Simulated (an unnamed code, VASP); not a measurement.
**One calculation of BeCdS4, two programs**

```xyz
12
Lattice="-5.6604 -0.0016 -0.0916 -0.0395 0.0019 -6.3751 0.0022 -6.3953 0.0018" Properties=species:S:1:pos:R:3 pbc="T T T"
Be   -0.2589   -3.5811   -3.5985
Be    0.2398   -0.3851    0.4125
Cd   -2.8807    0.0716   -3.2728
Cd   -2.8382   -3.1280   -6.3806
S    -0.4705   -3.8083   -5.6716
S    -5.1577   -2.2951   -0.5208
S    -2.0924   -2.6947   -2.6909
S    -3.6085   -3.6767   -3.8062
S    -3.5843   -5.8955   -0.5854
S    -2.1094   -0.4797   -5.8474
S    -5.2472   -0.6113   -3.9821
S    -0.5195   -5.4890   -2.7562
```

Change from the starting cell: cell x1, atoms moved at random (sigma 0.15 Å) and cell strained at random (1.5 %), then relaxed without symmetry.

Alike in both runs: functional PBE; k mesh 2 × 2 × 2; occupations gaussian, width 0.1 eV; no spin polarisation.

The unnamed code relaxed the structure, and its values are those at the end. VASP's run is a single point on that final structure, the one shown.

|  | VASP | unnamed code |
| --- | --- | --- |
| version | VASP 6.6.1 | unnamed code |
| potentials or method | VASP PAW PBE potentials, release 64 (Be, Cd_sv_GW, S) | scalar-relativistic, plane waves, PAW |
| plane-wave cutoff (eV) | 630 | 420 |
| valence electrons in the cell | 92 | 92 |

The unnamed code gave:

* gap on the k mesh at the Fermi level (eV): 1.77
* least direct gap on the mesh (eV): 1.77
* pressure (GPa): 0.0
* rms of the force components (eV/Å): 0.009

Q: What did VASP give for the same quantities?

A: gap on the k mesh at the Fermi level (eV): 1.80; least direct gap on the mesh (eV): 1.80; pressure (GPa): -0.2; rms of the force components (eV/Å): 0.048.

The k mesh is coarse, so the values compare programs but aren't converged.

Cost of the runs:

- unnamed code: 72 s of wall time on 1 thread of an Arm Neoverse V2, started by `dft run input.yaml --threads 1 --pin off --max-ram 2560MiB --backend cpu --events-out ev --progress --plain --runs-dir out`.

Each time is that of a single run on a shared host, so it is rough. The unnamed code's time covers its whole relaxation, of 11 steps. The unnamed code was a development build. These times show the scale of the cost.
